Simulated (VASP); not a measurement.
Write the native input for VASP 6.6.1 that does the following.

* Task: relaxation of cell and atoms
* Functional: PBE
* Potentials or basis: VASP PAW PBE potentials, release 64 (In_d, Bi_d, O)
* Cutoff: 600 eV
* k mesh: 4 × 4 × 3
* Occupations: gaussian, width 0.15 eV
* Spin: no spin polarisation
* Dipole correction: no
* Further INCAR settings: ALGO = Normal; EDIFF = 1e-07; IBRION = 2; EDIFFG = -0.08; NSW = 36; ISIF = 3

The structure of InBiO2 lies in POSCAR:

```
InBiO2
1.0
    3.7076306300      0.0000000000      0.0000000000
    0.0000000000      3.7076306300      0.0000000000
    0.0000000000      0.0000000000      5.2397238700
In Bi O
1 1 2
Direct
    0.0000000000      0.0000000000      0.0000000000
    0.5000000000      0.5000000000      0.5000000000
    0.0000000000      0.0000000000      0.5000000000
    0.5000000000      0.5000000000      0.0000000000
```

The cell was generated, and may not be a known phase.

One way to write it, as run:

INCAR

```
PREC = Accurate
ENCUT = 600
EDIFF = 1E-7
ISMEAR = 0
SIGMA = 0.15
LREAL = F
LASPH = T
NELM = 120
ALGO = Normal
ISIF = 3
LWAVE = F
LCHARG = F
GGA = PE
IBRION = 2
NSW = 36
EDIFFG = -0.08
GGA_COMPAT = F
NELMIN = 4
```

KPOINTS

```
Automatic mesh
0
Gamma
  4 4 3
```

Potentials or basis: VASP PAW PBE potentials, release 64 (In_d, Bi_d, O).

The run is started by

```bash
$ cat potpaw_PBE.64/In_d/POTCAR potpaw_PBE.64/Bi_d/POTCAR potpaw_PBE.64/O/POTCAR > POTCAR
$ mpirun -np 1 vasp_std > vasp.out
```

Results of the run:

```yaml
Relaxed_volume: 16.80 Å³/atom
Relaxed_cell: a = 3.629 Å, b = 3.629 Å, c = 5.104 Å, α = 90.00°, β = 90.00°, γ = 90.00°
Space_group_after_relaxing_to_0.1_Å: P4/mmm (No. 123)
Energy_gained_by_relaxing: 24.1 meV/atom
Ionic_steps: 3
Pressure_after_relaxing: 0.0 GPa
Band_gap_on_the_k_mesh: zero (bands 20 and 21 overlap by 0.12 eV)
```

Caveat: the k points lie up to 0.43 Å⁻¹ apart in the final cell; spin-orbit coupling is left out, which moves the levels of the heavy elements.

Run time: 120 s on 1 thread of Intel(R) Xeon(R) Processor (Emerald Rapids), on a shared host, peak memory 0.21 GiB.
